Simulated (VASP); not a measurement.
# AgCl (Fm-3m) in VASP: a series of runs

AgCl is run at these levels: LAK, PBEsol+U; tasks: equation of state, single point.

All numbers are computed with VASP 6.6.1; they aren't measurements. Logs are shortened: lines on timing, memory, paths and dates and some standing lists are left out, and cuts for length are marked.

### 1 The cell of the first run

It takes space group Fm-3m (No. 225, cubic). Conventional cell: a = 5.470 Å, b = 5.470 Å, c = 5.470 Å, α = 90.00°, β = 90.00°, γ = 90.00°. Ag (site symmetry m-3m) has 6 Cl at 2.73 Å within 3.6 Å. Within 3.6 Å of Cl (site symmetry m-3m) lie 6 Ag at 2.73 Å.

### 2 Equation of state, LAK

File POSCAR.step1:

```
AgCl
1.0
    0.0000000000      2.6503575163      2.6503575163
    2.6503575163      0.0000000000      2.6503575163
    2.6503575163      2.6503575163      0.0000000000
Ag Cl
1 1
Direct
    0.0000000000      0.0000000000      0.0000000000
    0.5000000000      0.5000000000      0.5000000000
```

File POSCAR.step2:

```
AgCl
1.0
    0.0000000000      2.6791680073      2.6791680073
    2.6791680073      0.0000000000      2.6791680073
    2.6791680073      2.6791680073      0.0000000000
Ag Cl
1 1
Direct
    0.0000000000      0.0000000000      0.0000000000
    0.5000000000      0.5000000000      0.5000000000
```

File POSCAR.step3:

```
AgCl
1.0
    0.0000000000      2.7073718484      2.7073718484
    2.7073718484      0.0000000000      2.7073718484
    2.7073718484      2.7073718484      0.0000000000
Ag Cl
1 1
Direct
    0.0000000000      0.0000000000      0.0000000000
    0.5000000000      0.5000000000      0.5000000000
```

File POSCAR.step4:

```
AgCl
1.0
    0.0000000000      2.7350000000      2.7350000000
    2.7350000000      0.0000000000      2.7350000000
    2.7350000000      2.7350000000      0.0000000000
Ag Cl
1 1
Direct
    0.0000000000      0.0000000000      0.0000000000
    0.5000000000      0.5000000000      0.5000000000
```

File POSCAR.step5:

```
AgCl
1.0
    0.0000000000      2.7620809691      2.7620809691
    2.7620809691      0.0000000000      2.7620809691
    2.7620809691      2.7620809691      0.0000000000
Ag Cl
1 1
Direct
    0.0000000000      0.0000000000      0.0000000000
    0.5000000000      0.5000000000      0.5000000000
```

File POSCAR.step6:

```
AgCl
1.0
    0.0000000000      2.7886410693      2.7886410693
    2.7886410693      0.0000000000      2.7886410693
    2.7886410693      2.7886410693      0.0000000000
Ag Cl
1 1
Direct
    0.0000000000      0.0000000000      0.0000000000
    0.5000000000      0.5000000000      0.5000000000
```

File POSCAR.step7:

```
AgCl
1.0
    0.0000000000      2.8147046461      2.8147046461
    2.8147046461      0.0000000000      2.8147046461
    2.8147046461      2.8147046461      0.0000000000
Ag Cl
1 1
Direct
    0.0000000000      0.0000000000      0.0000000000
    0.5000000000      0.5000000000      0.5000000000
```

File INCAR:

```
SYSTEM = AgCl
METAGGA = LAK ; ISMEAR = 0
SIGMA = 0.03 ; LWAVE = .FALSE.
LCHARG = .FALSE. ; ISIF = 2
NSW = 0 ; PREC = Accurate
LASPH = .TRUE. ; LREAL = .FALSE.
ALGO = Normal ; EDIFF = 1E-7
NELM = 120 ; GGA_COMPAT = .FALSE.
ENCUT = 690 ; EFERMI = MIDGAP
LMIXTAU = .TRUE. ; KPAR = 2
```

File KPOINTS:

```
Automatic mesh
0
Gamma
  11 11 11
  0 0 0
```

Potentials or basis: VASP PAW PBE potentials, release 64 (Ag, Cl).

Run with:

```console
$ cat potpaw_PBE.64/Ag/POTCAR potpaw_PBE.64/Cl/POTCAR > POTCAR
$ cp POSCAR.step1 POSCAR
$ mpirun -np 2 vasp_std > vasp.out
$ cp POSCAR.step2 POSCAR
$ mpirun -np 2 vasp_std > vasp.out
$ cp POSCAR.step3 POSCAR
$ mpirun -np 2 vasp_std > vasp.out
$ cp POSCAR.step4 POSCAR
$ mpirun -np 2 vasp_std > vasp.out
$ cp POSCAR.step5 POSCAR
$ mpirun -np 2 vasp_std > vasp.out
$ cp POSCAR.step6 POSCAR
$ mpirun -np 2 vasp_std > vasp.out
$ cp POSCAR.step7 POSCAR
$ mpirun -np 2 vasp_std > vasp.out
```

OUTCAR:

```text
SYSTEM = AgCl
   METAGGA = LAK
   ISMEAR = 0
   ISIF = 2
   NSW = 0
   PREC = Accurate
   LASPH = .TRUE.
   LREAL = .FALSE.
   EDIFF = 1E-7
   NELM = 120
   ENCUT = 690
   EFERMI = MIDGAP

 ion  position               nearest neighbor table
   1  0.000  0.000  0.000-   2 2.81   2 2.81   2 2.81   2 2.81   2 2.81   2 2.81
   2  0.500  0.500  0.500-   1 2.81   1 2.81   1 2.81   1 2.81   1 2.81   1 2.81

  LATTYP: Found a face centered cubic cell.
 ALAT       =     5.6294092922

  Lattice vectors:

 A1 = (   0.0000000000,   2.8147046461,   2.8147046461)
 A2 = (   2.8147046461,   0.0000000000,   2.8147046461)
 A3 = (   2.8147046461,   2.8147046461,   0.0000000000)

Analysis of symmetry for initial positions (statically):
=====================================================================
 Subroutine PRICEL returns:
 Original cell was already a primitive cell.

 Routine SETGRP: Setting up the symmetry group for a
 face centered cubic supercell.

 Subroutine GETGRP returns: Found 48 space group operations
 (whereof 48 operations were pure point group operations)
 out of a pool of 48 trial point group operations.

The static configuration has the point symmetry O_h .

Analysis of symmetry for dynamics (positions and initial velocities):
=====================================================================
 Subroutine PRICEL returns:
 Original cell was already a primitive cell.

 Routine SETGRP: Setting up the symmetry group for a
 face centered cubic supercell.

 Subroutine GETGRP returns: Found 48 space group operations
 (whereof 48 operations were pure point group operations)
 out of a pool of 48 trial point group operations.

The dynamic configuration has the point symmetry O_h .

 Subroutine INISYM returns: Found 48 space group operations
 (whereof 48 operations are pure point group operations),
 and found     1 'primitive' translations

----------------------------------------------------------------------------------------

                                     Primitive cell

  volume of cell :      44.5993

  direct lattice vectors                    reciprocal lattice vectors
     0.000000000  2.814704646  2.814704646    -0.177638532  0.177638532  0.177638532
     2.814704646  0.000000000  2.814704646     0.177638532 -0.177638532  0.177638532
     2.814704646  2.814704646  0.000000000     0.177638532  0.177638532 -0.177638532

  length of vectors
     3.980593485  3.980593485  3.980593485     0.307678962  0.307678962  0.307678962

  position of ions in fractional coordinates (direct lattice)
     0.000000000  0.000000000  0.000000000
     0.500000000  0.500000000  0.500000000

  ion indices of the primitive-cell ions
   primitive index   ion index
                 1           1
                 2           2

----------------------------------------------------------------------------------------

 KPOINTS: Automatic mesh

Automatic generation of k-mesh.
 Grid dimensions read from file:
 generate k-points for:   11   11   11

 Generating k-lattice:

  Cartesian coordinates                     Fractional coordinates (reciprocal lattice)
    -0.016148957  0.016148957  0.016148957     0.090909091  0.000000000  0.000000000
     0.016148957 -0.016148957  0.016148957     0.000000000  0.090909091  0.000000000
     0.016148957  0.016148957 -0.016148957     0.000000000  0.000000000  0.090909091

  Length of vectors
     0.027970815  0.027970815  0.027970815

  Shift w.r.t. Gamma in fractional coordinates (k-lattice)
     0.000000000  0.000000000  0.000000000

 Subroutine IBZKPT returns following result:
 ===========================================

 Found     56 irreducible k-points:

 Following reciprocal coordinates:
            Coordinates               Weight
  0.000000  0.000000  0.000000      1.000000
  0.090909  0.000000  0.000000      8.000000
  0.181818  0.000000  0.000000      8.000000
  0.272727  0.000000  0.000000      8.000000
  0.363636  0.000000  0.000000      8.000000
  0.454545  0.000000  0.000000      8.000000
[... 16 lines left out ...]
 -0.272727  0.181818  0.000000     24.000000
 -0.181818  0.181818  0.000000     12.000000
 [... further k-points ...]
   k-points           NKPTS =     56   k-points in BZ     NKDIM =     56   number of bands    NBANDS=     13
   number of dos      NEDOS =    301   number of ions     NIONS =      2
   total plane-waves  NPLWV =  46656
   dimension x,y,z NGX =    36 NGY =   36 NGZ =   36
   dimension x,y,z NGXF=    72 NGYF=   72 NGZF=   72
   ions per type =               1   1
   NGX,Y,Z   is equivalent  to a cutoff of  15.04, 15.04, 15.04 a.u.
   NGXF,Y,Z  is equivalent  to a cutoff of  30.07, 30.07, 30.07 a.u.
 SYSTEM =  AgCl
   PREC   = accura    normal or accurate (medium, high low for compatibility)
   ISTART =      0    job   : 0-new  1-cont  2-samecut
   ICHARG =      2    charge: 1-file 2-atom 10-const
   ISPIN  =      1    spin polarized calculation?
   LNONCOLLINEAR =      F non collinear calculations
   LSORBIT =      F    spin-orbit coupling
   LASPH  =      T    aspherical Exc in radial PAW
   ENCUT  =  690.0 eV  50.71 Ry    7.12 a.u.   8.53  8.53  8.53*2*pi/ulx,y,z
   NELM   =    120;   NELMIN=  2; NELMDL=  0     # of ELM steps
   EDIFF  = 0.1E-06   stopping-criterion for ELM
   LREAL  =      F    real-space projection
   EDIFFG = 0.1E-05   stopping-criterion for IOM
   NSW    =      0    number of steps for IOM
   IBRION =     -1    ionic relax: 0-MD 1-quasi-New 2-CG
   NFREE  =      0    steps in history (QN), initial steepest desc. (CG)
   ISIF   =      2    stress and relaxation
   ISYM   =      2    0-nonsym 1-usesym 2-fastsym
   POTIM  = 0.5000    time-step for ionic-motion
   TEBEG  =    0.0;   TEEND  =   0.0 temperature during run

   SCALEE = 1.0000    scale energy and forces
   PSTRESS=    0.0 pullay stress
   NELECT =      18.0000    total number of electrons
   NUPDOWN=      -1.0000    fix difference up-down
   EMIN   =  10.00;   EMAX   =-10.00  energy-range for DOS
   EFERMI =   0.00;   METHOD = MIDGAP
   ISMEAR =     0;   SIGMA  =   0.03  broadening in eV -4-tet -1-fermi 0-gaus
   EFERMI_NEDOS =   21; number of points for ismear=-14 and -15
   IALGO  =     38    algorithm
   IMIX   =      4    mixing-type and parameters
     AMIX     =   0.40;   BMIX     =  1.00
     AMIX_MAG =   1.60;   BMIX_MAG =  1.00
  volume/ion in A,a.u.               =      22.30       150.49
  Fermi-wavevector in a.u.,A,eV,Ry     =   1.209826  2.286239 19.914554  1.463678
  Thomas-Fermi vector in A             =   2.345391
   LORBIT       =      0    0 simple, 1 ext, 2 COOP (PROOUT), +10 PAW based schemes
   METAGGA = LAK    functional components
   LHFCALC =     F    Hartree Fock is set to
   AEXX    =    0.0000 exact exchange contribution
   IVDW    =     0    specifies the selected vdW correction
   LEPSILON=     F    determine dielectric tensor
   LRPA    =     F    only Hartree local field effects (RPA)

   CSHIFT  =0.1000    complex shift for real part using Kramers Kronig

   OMEGAMAX=  -1.0    maximum frequency
 non-spin polarized calculation
 Gauss-broadening in eV      SIGMA  =   0.03
  energy-cutoff  :      690.00
  volume of cell :       44.60
 maximum number of plane-waves:      1857
 NGX is ok and might be reduce to    36
   NGX = 17   NGY = 17   NGZ = 17

 number of electron      17.9999999 magnetization

 Free energy of the ion-electron system (eV)
  ---------------------------------------------------
  ext. energy  EPLUGINS =         0.00000000
  ---------------------------------------------------
  free energy    TOTEN  =        26.15245318 eV

  energy without entropy =       26.15245318  energy(sigma->0) =       26.15245318

 E-fermi :   3.9621     XC(G=0): -10.0343

 val. band max:        3.0599978315   @ k =   0.4545   0.0000   0.0000
 cond. band min:       4.8641348271   @ k =   0.0000   0.0000   0.0000
 fundamental gap:      1.8041369955
 Fermi energy:         3.9620663293

 k-point     1 :       0.0000    0.0000    0.0000
  band No.  band energies     occupation
      1     -12.6224      2.00000
      2       0.8103      2.00000
      3       0.8103      2.00000
      4       0.8103      2.00000
      5       0.8911      2.00000
      6       0.8911      2.00000
      7       0.8911      2.00000
      8       0.9471      2.00000
      9       0.9471      2.00000
     10       4.8641      0.00000
     11      14.6581      0.00000
     12      14.6581      0.00000
     13      14.6581      0.00000

 k-point     2 :       0.0909    0.0000    0.0000
  band No.  band energies     occupation
      1     -12.5956      2.00000
      2       0.3530      2.00000
      3       0.3530      2.00000
      4       0.3689      2.00000
      5       0.9191      2.00000
      6       0.9191      2.00000
      7       1.0780      2.00000
      8       1.4334      2.00000
      9       1.4334      2.00000
     10       5.2172      0.00000
     11      13.7896      0.00000
     12      14.5498      0.00000
     13      14.5498      0.00000

 k-point     3 :       0.1818    0.0000    0.0000
  band No.  band energies     occupation
      1     -12.5223      2.00000
      2      -0.3026      2.00000
      3      -0.0977      2.00000
      4      -0.0977      2.00000
      5       0.9827      2.00000
      6       0.9827      2.00000
      7       1.2013      2.00000
      8       1.9775      2.00000
      9       1.9775      2.00000
     10       6.0452      0.00000
     11      12.5215      0.00000
     12      13.8728      0.00000
     13      13.8728      0.00000
[... 305 lines left out ...]
 k-point    23 :      -0.2727    0.1818    0.0000
  band No.  band energies     occupation
      1     -12.3185      2.00000
      2      -1.3600      2.00000
      3      -0.7626      2.00000
      4      -0.3959      2.00000
      5       1.0961      2.00000
      6       1.1831      2.00000
      7       1.4599      2.00000
      8       1.8535      2.00000
      9       3.0231      2.00000
     10       8.2973      0.00000
     11      10.3375      0.00000
     12      11.7633      0.00000
     13      12.4471      0.00000

 k-point    24 :      -0.1818    0.1818    0.0000
  band No.  band energies     occupation
      1     -12.3976      2.00000
      2      -1.0816      2.00000
      3      -0.6161      2.00000
      4      -0.1105      2.00000
      5       1.0282      2.00000
      6       1.1456      2.00000
      7       1.4851      2.00000
      8       1.5783      2.00000
      9       2.8320      2.00000
     10       7.4316      0.00000
     11      11.4176      0.00000
     12      11.9683      0.00000
     13      12.9158      0.00000

 [... further k-points ...]
[... 5 lines left out ...]
  --------------------------------------------------------------------------------------
  -------------------------------------------------------------------------------------
  Total        0.3840137      0.3840137      0.3840137      0.0000000     -0.0000000      0.0000000
  in kB       13.7952245     13.7952245     13.7952245      0.0000000     -0.0000000      0.0000000
  external PRESSURE =      13.7952245 kB  Pullay stress =       0.0000000 kB

 VOLUME and BASIS-vectors are now :
 -----------------------------------------------------------------------------
  energy-cutoff  :      690.00
  volume of cell :       44.60
      direct lattice vectors                 reciprocal lattice vectors
     0.000000000  2.814704646  2.814704646    -0.177638532  0.177638532  0.177638532
     2.814704646  0.000000000  2.814704646     0.177638532 -0.177638532  0.177638532
     2.814704646  2.814704646  0.000000000     0.177638532  0.177638532 -0.177638532

 POSITION                                       TOTAL-FORCE (eV/Angst)
 -----------------------------------------------------------------------------------
      0.00000      0.00000      0.00000         0.000000      0.000000      0.000000
      2.81470      2.81470      2.81470        -0.000000      0.000000     -0.000000
 -----------------------------------------------------------------------------------
    total drift:                                0.000000      0.000000      0.000000

  FREE ENERGIE OF THE ION-ELECTRON SYSTEM (eV)
  ---------------------------------------------------
  free  energy   TOTEN  =        26.1524531791 eV

  energy  without entropy=       26.1524531791  energy(sigma->0) =       26.15245318
```

It took 9.4 min on 2 MPI ranks of Intel Xeon 6975P-C (Granite Rapids), shared host; peak memory 0.23 GiB.

What came out:

| Quantity | Value |
| --- | --- |
| Equilibrium volume | 22.94 Å³/atom (rough: see the caveat) |
| Bulk modulus | 48 GPa (rough) |

Energy against volume, from the lowest point:
| volume (Å³/atom) | energy (meV/atom) |
| --- | --- |
| 18.617 | 175.73 |
| 19.231 | 120.94 |
| 19.845 | 78.46 |
| 20.458 | 46.53 |
| 21.072 | 23.65 |
| 21.686 | 8.53 |
| 22.300 | 0.00 |

Caveat: the minimum lies near or beyond the end of the volumes run; the PAW data sets were made with another functional, which shifts forces and pressure a little.

### 3 Single point, PBEsol+U

File POSCAR:

```
AgCl
1.0
    0.0000000000      2.7350000000      2.7350000000
    2.7350000000      0.0000000000      2.7350000000
    2.7350000000      2.7350000000      0.0000000000
Ag Cl
1 1
Direct
    0.0000000000      0.0000000000      0.0000000000
    0.5000000000      0.5000000000      0.5000000000
```

File INCAR.step1:

```
PREC     = Accurate       # precision mode
ENCUT    = 470            # plane-wave cutoff, eV
EDIFF    = 1E-6           # SCF threshold, eV
ISMEAR   = -1             # smearing method
SIGMA    = 0.05           # smearing width, eV
LREAL    = F              # projectors in reciprocal space
LASPH    = T              # aspherical terms in the spheres
NELM     = 200            # most SCF steps
ALGO     = Normal         # electronic algorithm
ISIF     = 2              # what is computed and relaxed
LWAVE    = F              # write WAVECAR
LCHARG   = T              # write CHGCAR
LMAXMIX  = 4              # l up to which the mixer works
LDAU     = T              # DFT+U
LDAUTYPE = 2            
LDAUL    = 2 -1           # shell
LDAUU    = 1 0            # U, eV
LDAUJ    = 0 0          
LDAUPRINT= 1            
GGA      = PS             # functional
NBANDS   = 20             # bands
GGA_COMPAT= F            
NEDOS    = 2001           # points of the DOS
LORBIT   = 11             # projections on sites
```

File KPOINTS.step1:

```
regular mesh
0
Gamma
  8 8 8
```

File INCAR.step2:

```
PREC     = Accurate       # precision mode
ENCUT    = 470            # plane-wave cutoff, eV
EDIFF    = 1E-6           # SCF threshold, eV
ISMEAR   = -5             # smearing method
SIGMA    = 0.05           # smearing width, eV
LREAL    = F              # projectors in reciprocal space
LASPH    = T              # aspherical terms in the spheres
NELM     = 200            # most SCF steps
ALGO     = Normal         # electronic algorithm
ISIF     = 2              # what is computed and relaxed
LWAVE    = F              # write WAVECAR
LCHARG   = F              # write CHGCAR
LMAXMIX  = 4              # l up to which the mixer works
LDAU     = T              # DFT+U
LDAUTYPE = 2            
LDAUL    = 2 -1           # shell
LDAUU    = 1 0            # U, eV
LDAUJ    = 0 0          
LDAUPRINT= 1            
GGA      = PS             # functional
LORBIT   = 11             # projections on sites
NEDOS    = 2001           # points of the DOS
ICHARG   = 11             # starting density
GGA_COMPAT= F
```

File KPOINTS.step2:

```
regular mesh
0
Gamma
  12 12 12
```

Potentials or basis: VASP PAW PBE potentials, release 64 (Ag_sv_GW, Cl).

Run with:

```console
$ cat potpaw_PBE.64/Ag_sv_GW/POTCAR potpaw_PBE.64/Cl/POTCAR > POTCAR
$ cp INCAR.step1 INCAR
$ cp KPOINTS.step1 KPOINTS
$ mpirun -np 1 vasp_std > vasp.out
$ cp INCAR.step2 INCAR
$ cp KPOINTS.step2 KPOINTS
$ mpirun -np 1 vasp_std > vasp.out
```

Run time: 24 s. Hardware: 1 thread of Intel Xeon Platinum 8559C (Emerald Rapids), shared host; peak memory 0.18 GiB.

It converged, with:

| Property | Result |
| --- | --- |
| Valence electrons inside the program's atomic spheres | Ag 16.81; Cl 5.04 |

Levels at points of the mesh, in eV from the valence-band top:
```tsv
k point	band 11	band 12	band 13	band 14	band 15	band 16
(0.00, 0.00, 0.00)	-2.39	-2.39	-2.39	0.87	10.82	10.82
(0.50, 0.00, 0.00)	-1.95	0.00	0.00	4.05	6.82	7.59
(0.50, 0.50, 0.00)	-2.18	-2.18	-2.07	2.32	7.88	8.73
```

Eigenvalues of the final occupation matrices:
```
    site  spin  trace               eigenvalues
site 1 d     1   4.37  0.87 0.87 0.87 0.88 0.88
site 1 d     2   4.37  0.87 0.87 0.87 0.88 0.88
```

Caveat: the PAW data sets were made with another functional, which shifts forces and pressure a little.
